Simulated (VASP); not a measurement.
The system is Li.

```
Li
1.0
     4.37522    0.00000    0.00000
     0.00000    4.37522    0.00000
     0.00000    0.00000    4.46157
Li
4
Cartesian
  3.9440 2.8992 0.0000
  1.4760 3.9440 2.2308
  0.4312 1.4760 0.0000
  2.8992 0.4312 2.2308
```

- Program: VASP 6.6.1
- Task: relaxation of cell and atoms
- Functional: PBE
- Potentials or basis: VASP PAW PBE potentials, release 64 (Li_sv)
- Cutoff: 600 eV
- k mesh: 4 × 4 × 4
- Occupations: gaussian, width 0.1 eV
- Spin: no spin polarisation

At the start: pressure 1.0 GPa; volume 21.35 Å³/atom.

**Question.** Where does the relaxation end?

**Answer.** Over 14 steps the energy falls by 796.8 meV/atom and the volume is 20.10 Å³/atom (-5.9 %); space group P4_2/m (No. 84, to 0.1 Å) before, P4_2/mnm (No. 136, to 0.1 Å).

The path:
| step | energy change (eV) | largest force (eV/Å) | pressure (GPa) | volume (Å³) |
| --- | --- | --- | --- | --- |
| 1 | 0.0000 | 3.0485 | 1.03 | 85.41 |
| 2 | -1.5448 | 1.6285 | 0.43 | 87.00 |
| 3 | -2.5256 | 0.6731 | 0.20 | 88.90 |
| 4 | -2.6770 | 0.6131 | 0.11 | 89.62 |
| 5 | -2.7181 | 0.6472 | 0.14 | 90.12 |
| 6 | -2.7219 | 0.6681 | 0.15 | 90.30 |
| 7 | -2.8444 | 0.5401 | -0.35 | 90.85 |
| 8 | -3.0631 | 0.2155 | -1.43 | 92.46 |
| 9 | -2.9722 | 0.2857 | -1.66 | 95.52 |
| 10 | -3.1009 | 0.0311 | -1.79 | 93.61 |
| 11 | -3.1695 | 0.0996 | -0.44 | 83.41 |
| 12 | -3.1698 | 0.1077 | -0.34 | 82.84 |
| 13 | -3.1805 | 0.0644 | -0.22 | 81.92 |
| 14 | -3.1871 | 0.0377 | 0.03 | 80.41 |

Final structure:
```
Li
1.0
     4.69376    0.00000    0.00000
     0.00000    4.69376    0.00000
     0.00000    0.00000    3.64972
Li
4
Direct
  0.76866 0.73399 0.00000
  0.26601 0.76866 0.50000
  0.23134 0.26601 0.00000
  0.73399 0.23134 0.50000
```

Caveat: the cutoff is under 1.25 times the usual one of these potentials, so pressure, stress and relaxed cells hold a basis-set (Pulay) error; a cell axis changed by over 15 % at a fixed basis, so the end point is rough.

The PBE cell relaxation behind this (4 atoms in its input) took 2.1 min on one MPI rank of Intel Xeon 6975P-C (Granite Rapids). The command was `mpirun -np 1 vasp_std > vasp.out`. The host was shared, so the time is rough.
